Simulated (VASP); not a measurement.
# Ta5Si (P4/mmm) in VASP: a series of runs

Runs on Ta5Si. Level: PBE. Tasks: single point.

Program: VASP 6.6.1. These are calculated values, not measurements. Logs are shortened: lines on timing, memory, paths and dates and some standing lists are left out, and cuts for length are marked.

## 1. The cell of the first run

The structure is tetragonal, space group P4/mmm (No. 123). Conventional cell: a = 3.372 Å, b = 3.372 Å, c = 9.172 Å, α = 90.00°, β = 90.00°, γ = 90.00°. Ta (site symmetry 4mm) has 4 Si at 2.76 Å and 10 Ta at 2.77 to 3.37 Å within 3.6 Å. Ta (site symmetry 4mm) has 13 Ta at 2.85 to 3.37 Å and 1 Si at 2.94 Å within 3.8 Å. Within 3.8 Å of Ta (site symmetry 4/mmm) lie 14 Ta at 2.90 to 3.37 Å. Within 3.6 Å of Si (site symmetry 4/mmm) lie 10 Ta at 2.76 to 2.94 Å and 4 Si at 3.37 Å.

## 2. Single point, PBE

Contents of INCAR:

```
SYSTEM = Ta5Si
  ALGO = Fast
  EDIFF = 1E-6
  ENCUT = 520
  GGA = PE
  ISIF = 2
  ISMEAR = 0
  LASPH = .True.
  LCHARG = .True.
  LELF = .True.
  LREAL = .False.
  LVHAR = .True.
  LWAVE = .False.
  NBANDS = 38
  NELM = 80
  PREC = Accurate
  SIGMA = 0.1
```

Contents of KPOINTS:

```
k-points
0
Gamma
  10 10 4
  0 0 0
```

Contents of POSCAR:

```
Ta5Si
1.0
    3.3716658195      0.0000000000      0.0000000000
    0.0000000000      3.3716658195      0.0000000000
    0.0000000000      0.0000000000      9.1721589930
Ta Si
5 1
Direct
    0.5000000000      0.5000000000      0.1509176276
    0.0000000000      0.0000000000      0.3205818346
    0.5000000000      0.5000000000      0.8490823724
    0.0000000000      0.0000000000      0.6794181654
    0.5000000000      0.5000000000      0.5000000000
    0.0000000000      0.0000000000      0.0000000000
```

Potentials or basis: VASP PAW PBE potentials, release 64 (Ta_pv, Si).

Run with:

```console
cat potpaw_PBE.64/Ta_pv/POTCAR potpaw_PBE.64/Si/POTCAR > POTCAR
mpirun -np 1 vasp_std > vasp.out
```

OUTCAR:

```text
SYSTEM = Ta5Si
   EDIFF = 1E-6
   ENCUT = 520
   GGA = PE
   ISIF = 2
   ISMEAR = 0
   LASPH = .True.
   LREAL = .False.
   NELM = 80
   PREC = Accurate

 ion  position               nearest neighbor table
   1  0.500  0.500  0.151-   6 2.76   6 2.76   6 2.76   6 2.76   3 2.77   2 2.85   2 2.85   2 2.85
                             2 2.85   5 3.20
   2  0.000  0.000  0.321-   1 2.85   1 2.85   1 2.85   1 2.85   5 2.90   5 2.90   5 2.90   5 2.90
                             6 2.94   4 3.29
   3  0.500  0.500  0.849-   6 2.76   6 2.76   6 2.76   6 2.76   1 2.77   4 2.85   4 2.85   4 2.85
                             4 2.85   5 3.20
   4  0.000  0.000  0.679-   3 2.85   3 2.85   3 2.85   3 2.85   5 2.90   5 2.90   5 2.90   5 2.90
                             6 2.94   2 3.29
   5  0.500  0.500  0.500-   2 2.90   4 2.90   2 2.90   4 2.90   2 2.90   4 2.90   2 2.90   4 2.90
                             3 3.20   1 3.20
   6  0.000  0.000  0.000-   1 2.76   3 2.76   1 2.76   3 2.76   1 2.76   3 2.76   1 2.76   3 2.76
                             2 2.94   4 2.94

  LATTYP: Found a simple tetragonal cell.
 ALAT       =     3.3716658195
 C/A-ratio  =     2.7203642010

  Lattice vectors:

 A1 = (   3.3716658195,   0.0000000000,   0.0000000000)
 A2 = (   0.0000000000,   3.3716658195,   0.0000000000)
 A3 = (   0.0000000000,   0.0000000000,   9.1721589930)

Analysis of symmetry for initial positions (statically):
=====================================================================
 Subroutine PRICEL returns:
 Original cell was already a primitive cell.

 Routine SETGRP: Setting up the symmetry group for a
 simple tetragonal supercell.

 Subroutine GETGRP returns: Found 16 space group operations
 (whereof 16 operations were pure point group operations)
 out of a pool of 16 trial point group operations.

The static configuration has the point symmetry D_4h.

Analysis of symmetry for dynamics (positions and initial velocities):
=====================================================================
 Subroutine PRICEL returns:
 Original cell was already a primitive cell.

 Routine SETGRP: Setting up the symmetry group for a
 simple tetragonal supercell.

 Subroutine GETGRP returns: Found 16 space group operations
 (whereof 16 operations were pure point group operations)
 out of a pool of 16 trial point group operations.

The dynamic configuration has the point symmetry D_4h.

 Subroutine INISYM returns: Found 16 space group operations
 (whereof 16 operations are pure point group operations),
 and found     1 'primitive' translations

----------------------------------------------------------------------------------------

                                     Primitive cell

  volume of cell :     104.2703

  direct lattice vectors                    reciprocal lattice vectors
     3.371665819  0.000000000  0.000000000     0.296589298  0.000000000  0.000000000
     0.000000000  3.371665819  0.000000000     0.000000000  0.296589298  0.000000000
     0.000000000  0.000000000  9.172158993     0.000000000  0.000000000  0.109025585

  length of vectors
     3.371665819  3.371665819  9.172158993     0.296589298  0.296589298  0.109025585

  position of ions in fractional coordinates (direct lattice)
     0.500000000  0.500000000  0.150917628
     0.000000000  0.000000000  0.320581835
     0.500000000  0.500000000  0.849082372
     0.000000000  0.000000000  0.679418165
     0.500000000  0.500000000  0.500000000
     0.000000000  0.000000000  0.000000000

  ion indices of the primitive-cell ions
   primitive index   ion index
                 1           1
                 2           2
                 3           3
                 4           4
                 5           5
                 6           6

----------------------------------------------------------------------------------------

 KPOINTS: k-points

Automatic generation of k-mesh.
 Grid dimensions read from file:
 generate k-points for:   10   10    4

 Generating k-lattice:

  Cartesian coordinates                     Fractional coordinates (reciprocal lattice)
     0.029658930  0.000000000  0.000000000     0.100000000  0.000000000  0.000000000
     0.000000000  0.029658930  0.000000000     0.000000000  0.100000000  0.000000000
     0.000000000  0.000000000  0.027256396     0.000000000  0.000000000  0.250000000

  Length of vectors
     0.029658930  0.029658930  0.027256396

  Shift w.r.t. Gamma in fractional coordinates (k-lattice)
     0.000000000  0.000000000  0.000000000

 Subroutine IBZKPT returns following result:
 ===========================================

 Found     63 irreducible k-points:

 Following reciprocal coordinates:
            Coordinates               Weight
  0.000000  0.000000  0.000000      1.000000
  0.100000  0.000000  0.000000      4.000000
  0.200000  0.000000  0.000000      4.000000
  0.300000  0.000000  0.000000      4.000000
  0.400000  0.000000  0.000000      4.000000
  0.500000  0.000000  0.000000      2.000000
[... 16 lines left out ...]
  0.100000  0.000000  0.250000      8.000000
  0.200000  0.000000  0.250000      8.000000
 [... further k-points ...]
   k-points           NKPTS =     63   k-points in BZ     NKDIM =     63   number of bands    NBANDS=     38
   number of dos      NEDOS =    301   number of ions     NIONS =      6
   total plane-waves  NPLWV =  54880
   dimension x,y,z NGX =    28 NGY =   28 NGZ =   70
   dimension x,y,z NGXF=    56 NGYF=   56 NGZF=  140
   ions per type =               5   1
   NGX,Y,Z   is equivalent  to a cutoff of  13.81, 13.81, 12.69 a.u.
   NGXF,Y,Z  is equivalent  to a cutoff of  27.61, 27.61, 25.38 a.u.
 SYSTEM =  Ta5Si
   PREC   = accura    normal or accurate (medium, high low for compatibility)
   ISTART =      0    job   : 0-new  1-cont  2-samecut
   ICHARG =      2    charge: 1-file 2-atom 10-const
   ISPIN  =      1    spin polarized calculation?
   LNONCOLLINEAR =      F non collinear calculations
   LSORBIT =      F    spin-orbit coupling
   LASPH  =      T    aspherical Exc in radial PAW
   ENCUT  =  520.0 eV  38.22 Ry    6.18 a.u.   6.27  6.27 17.05*2*pi/ulx,y,z
   NELM   =     80;   NELMIN=  2; NELMDL= -5     # of ELM steps
   EDIFF  = 0.1E-05   stopping-criterion for ELM
   LREAL  =      F    real-space projection
[... 7 lines left out ...]
   TEBEG  =    0.0;   TEEND  =   0.0 temperature during run
   PSTRESS=    0.0 pullay stress
   NELECT =      59.0000    total number of electrons
   NUPDOWN=      -1.0000    fix difference up-down
   EMIN   =  10.00;   EMAX   =-10.00  energy-range for DOS
   EFERMI =   0.00;   METHOD = LEGACY
   ISMEAR =     0;   SIGMA  =   0.10  broadening in eV -4-tet -1-fermi 0-gaus
   EFERMI_NEDOS =   21; number of points for ismear=-14 and -15
   IALGO  =     68    algorithm
   IMIX   =      4    mixing-type and parameters
     AMIX     =   0.40;   BMIX     =  1.00
     AMIX_MAG =   1.60;   BMIX_MAG =  1.00
  volume/ion in A,a.u.               =      17.38       117.28
  Fermi-wavevector in a.u.,A,eV,Ry     =   1.354062  2.558807 24.946072  1.833485
  Thomas-Fermi vector in A             =   2.481265
   LORBIT       =      0    0 simple, 1 ext, 2 COOP (PROOUT), +10 PAW based schemes
   GGA     = PE    functional components
   LHFCALC =     F    Hartree Fock is set to
   AEXX    =    0.0000 exact exchange contribution
   IVDW    =     0    specifies the selected vdW correction
   LEPSILON=     F    determine dielectric tensor
   LRPA    =     F    only Hartree local field effects (RPA)
 non-spin polarized calculation
 RMM-DIIS sequential band-by-band and
 Gauss-broadening in eV      SIGMA  =   0.10
  energy-cutoff  :      520.00
  volume of cell :      104.27
 maximum number of plane-waves:      2840
 NGX is ok and might be reduce to    28

 number of electron      58.9999995 magnetization

 Free energy of the ion-electron system (eV)
  ---------------------------------------------------
  ext. energy  EPLUGINS =         0.00000000
  ---------------------------------------------------
  free energy    TOTEN  =       -65.69335735 eV

  energy without entropy =      -65.66903306  energy(sigma->0) =      -65.68119520

 E-fermi :   6.3591     XC(G=0): -12.4297

 val. band max:        6.3477591903   @ k =   0.2000   0.0000   0.2500
 cond. band min:       6.3649978620   @ k =   0.5000   0.4000   0.0000
 fundamental gap:      0.0172386717
 Fermi energy:         6.3591159809

 k-point     1 :       0.0000    0.0000    0.0000
  band No.  band energies     occupation
      1     -28.1197      2.00000
      2     -27.9062      2.00000
      3     -27.9062      2.00000
      4     -27.8300      2.00000
      5     -27.8300      2.00000
      6     -27.6969      2.00000
[... 30 lines left out ...]
     37       8.9244      0.00000
     38       9.5487      0.00000

 k-point     2 :       0.1000    0.0000    0.0000
  band No.  band energies     occupation
      1     -28.1271      2.00000
      2     -27.9213      2.00000
      3     -27.8945      2.00000
      4     -27.8772      2.00000
      5     -27.8206      2.00000
      6     -27.6555      2.00000
[... 30 lines left out ...]
     37       9.3535      0.00000
     38       9.5970      0.00000

 k-point     3 :       0.2000    0.0000    0.0000
  band No.  band energies     occupation
      1     -28.1440      2.00000
      2     -27.9743      2.00000
      3     -27.9534      2.00000
      4     -27.8632      2.00000
      5     -27.7948      2.00000
      6     -27.7292      2.00000
[... 30 lines left out ...]
     37       8.8004      0.00000
     38       9.4758      0.00000

 k-point     4 :       0.3000    0.0000    0.0000
  band No.  band energies     occupation
      1     -28.1602      2.00000
      2     -28.0540      2.00000
      3     -28.0140      2.00000
      4     -27.8405      2.00000
      5     -27.8232      2.00000
      6     -27.7601      2.00000
[... 30 lines left out ...]
     37       8.9010      0.00000
     38       9.3923      0.00000
[... 703 lines left out ...]
      4     -27.8422      2.00000
      5     -27.8422      2.00000
      6     -27.6952      2.00000
[... 30 lines left out ...]
     37       9.3229      0.00000
     38       9.8022      0.00000

 k-point    23 :       0.1000    0.0000    0.2500
  band No.  band energies     occupation
      1     -28.1255      2.00000
      2     -27.9214      2.00000
      3     -27.8867      2.00000
      4     -27.8757      2.00000
      5     -27.8319      2.00000
      6     -27.7092      2.00000
[... 30 lines left out ...]
     37       9.3966      0.00000
     38       9.5887      0.00000

 k-point    24 :       0.2000    0.0000    0.2500
  band No.  band energies     occupation
      1     -28.1473      2.00000
      2     -27.9840      2.00000
      3     -27.9322      2.00000
      4     -27.8575      2.00000
      5     -27.8031      2.00000
      6     -27.7889      2.00000
[... 30 lines left out ...]
     37       9.0923      0.00000
     38       9.1250      0.00000

 [... further k-points ...]
[... 5 lines left out ...]
  --------------------------------------------------------------------------------------
  -------------------------------------------------------------------------------------
  Total        0.0700095      0.0700095      0.0759123      0.0000000      0.0000000     -0.0000000
  in kB        1.0757396      1.0757396      1.1664389      0.0000000      0.0000000     -0.0000000
  external PRESSURE =       1.1059727 kB  Pullay stress =       0.0000000 kB

 VOLUME and BASIS-vectors are now :
 -----------------------------------------------------------------------------
  energy-cutoff  :      520.00
  volume of cell :      104.27
      direct lattice vectors                 reciprocal lattice vectors
     3.371665819  0.000000000  0.000000000     0.296589298  0.000000000  0.000000000
     0.000000000  3.371665819  0.000000000     0.000000000  0.296589298  0.000000000
     0.000000000  0.000000000  9.172158993     0.000000000  0.000000000  0.109025585

 POSITION                                       TOTAL-FORCE (eV/Angst)
 -----------------------------------------------------------------------------------
      1.68583      1.68583      1.38424         0.000000      0.000000      0.005507
      0.00000      0.00000      2.94043         0.000000      0.000000     -0.004602
      1.68583      1.68583      7.78792         0.000000      0.000000     -0.005507
      0.00000      0.00000      6.23173         0.000000      0.000000      0.004602
      1.68583      1.68583      4.58608         0.000000      0.000000      0.000000
      0.00000      0.00000      0.00000         0.000000      0.000000      0.000000
 -----------------------------------------------------------------------------------
    total drift:                                0.000000      0.000000      0.000000

  FREE ENERGIE OF THE ION-ELECTRON SYSTEM (eV)
  ---------------------------------------------------
  free  energy   TOTEN  =       -65.6933573468 eV

  energy  without entropy=      -65.6690330630  energy(sigma->0) =      -65.68119520
```

Wall time 2.1 min (1 thread of Intel Xeon 6975P-C (Granite Rapids), shared host); peak memory 0.35 GiB.

What came out:

| Quantity | Value |
| --- | --- |
| Free energy | -65.6934 eV |
| Pressure | 0.1 GPa |
| Largest force | 0.006 eV/Å |
| Band gap on the k mesh | zero (an odd number of electrons rules out a gap without spin polarisation) |

Forces on the atoms (eV/Å):
```
Ta   0.000  0.000  0.006
Ta   0.000  0.000 -0.005
Ta   0.000  0.000 -0.006
Ta   0.000  0.000  0.005
Ta   0.000  0.000  0.000
Si   0.000  0.000  0.000
```

Caveat: spin-orbit coupling is left out, which moves the levels of the heavy elements.

## 3. Single point, PBE

This run uses another cell than the first one, of 23.84 Å³/atom.

Contents of INCAR:

```
SYSTEM = Ta5Si
PREC = Accurate ; ENCUT = 500
EDIFF = 1E-6 ; ISMEAR = 0
SIGMA = 0.2 ; LREAL = .FALSE.
LASPH = .TRUE. ; NELM = 120
ALGO = Normal ; ISIF = 2
LWAVE = .FALSE. ; LCHARG = .FALSE.
GGA = PE ; NBANDS = 38
GGA_COMPAT = .FALSE.
```

Contents of KPOINTS:

```
Automatic mesh
0
G
  3 3 4
  0 0 0
```

Contents of POSCAR:

```
Ta5Si
1.0
    6.8769368561      0.0000000000      0.0000000000
    0.0000000000      6.8769368561      0.0000000000
    0.0000000000      0.0000000000      3.0243425675
Ta Si
5 1
Direct
    0.8195053423      0.5000000000      0.5000000000
    0.1804946577      0.5000000000      0.5000000000
    0.5000000000      0.8195053423      0.5000000000
    0.5000000000      0.1804946577      0.5000000000
    0.5000000000      0.5000000000      0.0000000000
    0.0000000000      0.0000000000      0.0000000000
```

Potentials or basis: VASP PAW PBE potentials, release 64 (Ta_pv, Si).

Run with:

```console
cat potpaw_PBE.64/Ta_pv/POTCAR potpaw_PBE.64/Si/POTCAR > POTCAR
mpirun -np 1 vasp_std > vasp.out
```

It took 2 min on 1 thread of Intel Xeon 8481C, shared host; peak memory 0.24 GiB.

Results (log left out):

* Free energy: -55.3902 eV
* Pressure: 0.3 GPa
* Largest force: 0.031 eV/Å
* Band gap on the k mesh: zero (an odd number of electrons rules out a gap without spin polarisation)

Forces in eV/Å, atoms in the order of the input:
```
Ta   0.031  0.000  0.000
Ta  -0.031  0.000  0.000
Ta   0.000  0.031  0.000
Ta   0.000 -0.031  0.000
Ta   0.000  0.000  0.000
Si   0.000  0.000  0.000
```

Stress tensor (GPa, compression positive):
```
 0.51  0.00  0.00
 0.00  0.51  0.00
 0.00  0.00 -0.22
```

Levels at points of the mesh, in eV from the Fermi level:
| k point | band 25 | band 26 | band 27 | band 28 | band 29 | band 30 | band 31 | band 32 | band 33 | band 34 |
| --- | --- | --- | --- | --- | --- | --- | --- | --- | --- | --- |
| (0.00, 0.00, 0.00) | -1.08 | -1.03 | -1.03 | -0.75 | 0.12 | 0.12 | 0.43 | 0.79 | 0.99 | 1.52 |
| (0.00, 0.00, 0.50) | -1.97 | -0.45 | -0.30 | 0.17 | 0.47 | 0.47 | 0.48 | 0.63 | 1.05 | 1.05 |

Caveat: the k points lie up to 0.52 Å⁻¹ apart, too coarse for converged energies and pressures of a metal; spin-orbit coupling is left out, which moves the levels of the heavy elements.

## 4. Single point, PBE

This run uses another cell than the first one, of 17.42 Å³/atom.

Contents of INCAR:

```
  ALGO = Normal
  EDIFF = 1E-6
  ENCUT = 500
  GGA = PE
  GGA_COMPAT = F
  ISIF = 2
  ISMEAR = 0
  LASPH = T
  LCHARG = F
  LREAL = F
  LWAVE = F
  NBANDS = 38
  NELM = 120
  PREC = Accurate
  SIGMA = 0.1
```

Contents of KPOINTS:

```
k-points
0
Gamma
  6 6 2
```

Contents of POSCAR:

```
Ta5Si
1.0
    3.3701299836      0.0000000000      0.0000000000
    0.0000000000      3.3701299836      0.0000000000
    0.0000000000      0.0000000000      9.2046691145
Ta Si
5 1
Direct
    0.5000000000      0.5000000000      0.1518934117
    0.0000000000      0.0000000000      0.3208025244
    0.5000000000      0.5000000000      0.8481065883
    0.0000000000      0.0000000000      0.6791974756
    0.5000000000      0.5000000000      0.5000000000
    0.0000000000      0.0000000000      0.0000000000
```

Run with:

```console
cat potpaw_PBE.64/Ta_pv/POTCAR potpaw_PBE.64/Si/POTCAR > POTCAR
mpirun -np 1 vasp_std > vasp.out
```

Run time: 82 s. Hardware: 1 thread of Intel Xeon 8481C, shared host; peak memory 0.25 GiB.

Results (log left out):

```
Free energy            : -65.6636 eV
Pressure               : -0.2 GPa
Largest force          : 0.030 eV/Å
Band gap on the k mesh : zero (an odd number of electrons rules out a gap without spin polarisation)
```

Forces on the atoms (eV/Å):
```
Ta   0.000  0.000  0.030
Ta   0.000  0.000 -0.006
Ta   0.000  0.000 -0.030
Ta   0.000  0.000  0.006
Ta   0.000  0.000  0.000
Si   0.000  0.000  0.000
```

Stress tensor (GPa, compression positive):
```
 0.14  0.00  0.00
 0.00  0.14  0.00
 0.00  0.00 -0.88
```

Levels at points of the mesh, in eV from the Fermi level:
| k point | band 26 | band 27 | band 28 | band 29 | band 30 | band 31 | band 32 | band 33 | band 34 | band 35 |
| --- | --- | --- | --- | --- | --- | --- | --- | --- | --- | --- |
| (0.00, 0.00, 0.00) | -1.09 | 0.45 | 0.70 | 0.70 | 1.01 | 1.01 | 1.22 | 1.42 | 1.62 | 1.62 |
| (0.50, 0.00, 0.00) | -0.91 | -0.63 | -0.61 | -0.46 | -0.07 | 0.36 | 1.06 | 1.66 | 2.55 | 2.66 |
| (0.50, 0.50, 0.00) | -1.39 | -0.80 | -0.80 | -0.17 | 0.54 | 0.54 | 2.46 | 2.66 | 2.66 | 3.39 |
| (0.00, 0.00, 0.50) | -0.88 | 0.44 | 0.59 | 0.68 | 0.68 | 0.88 | 0.88 | 0.91 | 2.40 | 2.40 |
| (0.50, 0.00, 0.50) | -1.40 | -0.71 | -0.14 | 0.15 | 0.27 | 0.41 | 0.79 | 1.35 | 1.97 | 2.66 |
| (0.50, 0.50, 0.50) | -1.35 | -0.72 | -0.72 | 0.30 | 0.30 | 0.50 | 1.87 | 2.86 | 2.86 | 3.54 |

Caveat: spin-orbit coupling is left out, which moves the levels of the heavy elements.

## 5. Summary

| cell | k mesh | cutoff (eV) | smearing | gap on the mesh (eV) | pressure (GPa) | largest force (eV/Å) |
| --- | --- | --- | --- | --- | --- | --- |
| a = 3.372, b = 3.372, c = 9.172 Å, 6 atoms, atomic positions A | 10 × 10 × 4 | 520 | gaussian 0.1 eV | none | 0.1 | 0.01 |
| a = 6.877, b = 6.877, c = 3.024 Å, 6 atoms, atomic positions B | 3 × 3 × 4 | 500 | gaussian 0.2 eV | none | 0.3 | 0.03 |
| a = 3.370, b = 3.370, c = 9.205 Å, 6 atoms, atomic positions C | 6 × 6 × 2 | 500 | gaussian 0.1 eV | none | -0.2 | 0.03 |

Alike in all rows: task single point; level PBE; potentials or basis VASP PAW PBE potentials, release 64 (Ta_pv, Si); no spin polarisation.

Caveats: some runs use coarse meshes; spin-orbit coupling is left out, which moves the levels of the heavy elements.

Absolute energies hang on the potentials; compare differences alone.

The gap in the log of VASP goes by the Fermi energy; the results here count the filled bands.